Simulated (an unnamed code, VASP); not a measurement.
**Zr in VASP and in the unnamed code**

The input INCAR:

```
PREC = Accurate
ENCUT = 520
EDIFF = 1E-8
ISMEAR = -1
SIGMA = 0.03
LREAL = False
LASPH = True
NELM = 60
ALGO = Normal
ISIF = 2
LWAVE = False
LCHARG = False
GGA = CA
LEFG = True
NBANDS = 12
```

The input KPOINTS:

```
regular mesh
0
Gamma
  16 16 16
```

Contents of POSCAR:

```
Zr
1.0
   -1.7738000000      1.8100000000      1.8100000000
    1.8100000000     -1.7738000000      1.8100000000
    1.8100000000      1.8100000000     -1.7738000000
Zr
1
Direct
    0.0000000000      0.0000000000      0.0000000000
```

Input for the unnamed code:

```yaml
crystal:
  lattice:
    - [-1.7738, 1.81, 1.81]
    - [1.81, -1.7738, 1.81]
    - [1.81, 1.81, -1.7738]
  atoms:
    - { symbol: Zr, position: [0.0, 0.0, 0.0] }
kpoints:
  mp_grid: { grid: [16, 16, 16] }
scf:
  occupations: { method: fermi_dirac, width: 0.03 }
hamiltonian:
  xc: lda
  pseudopotentials: { kind: all_electron, datasets: crystal }
output:
  forces: true
  stress: true
  eigenvalues: true
  efg: { contact_densities: true }
```

Change from the starting cell: equal xy, yz and zx shear strains of +2 %, crystal datasets.

Alike in both runs: task electric field gradients; functional LDA; k mesh 16 × 16 × 16; occupations fermi-dirac, width 0.03 eV; no spin polarisation.

|  | VASP | unnamed code |
| --- | --- | --- |
| version | VASP 6.6.1 | unnamed code |
| potentials or method | VASP PAW LDA potentials, release 64 (Zr_sv), cutoff 520 eV | all-electron PAW with datasets made for the crystal, scalar-relativistic |

```tsv
	VASP	unnamed code	unnamed code less VASP
pressure (GPa)	-9.4	-9.5	-0.05
traceless stress, the component that is largest in VASP (GPa)	-0.56	-0.56	0.000
size of Vzz on the site where it differs most (V/Å²)	18.2	16.9	-1.37
```

LDA's correlation is that of Perdew and Zunger in VASP and of Perdew and Wang (1992) in the unnamed code. The unnamed code ran all-electron here, and VASP with PAW potentials.

Cost of the runs:

- unnamed code: 15 s of wall time on 1 thread of an Arm Neoverse V2, started by `dft run input.yaml --threads 1 --pin off --max-ram 3072MiB --backend cpu --events-out ev --progress --plain --runs-dir out`.

Each run was timed once on a host shared with other jobs, which can slow it. A time includes anything else that the run computed. The unnamed code was a development build. These times show the scale of the cost.
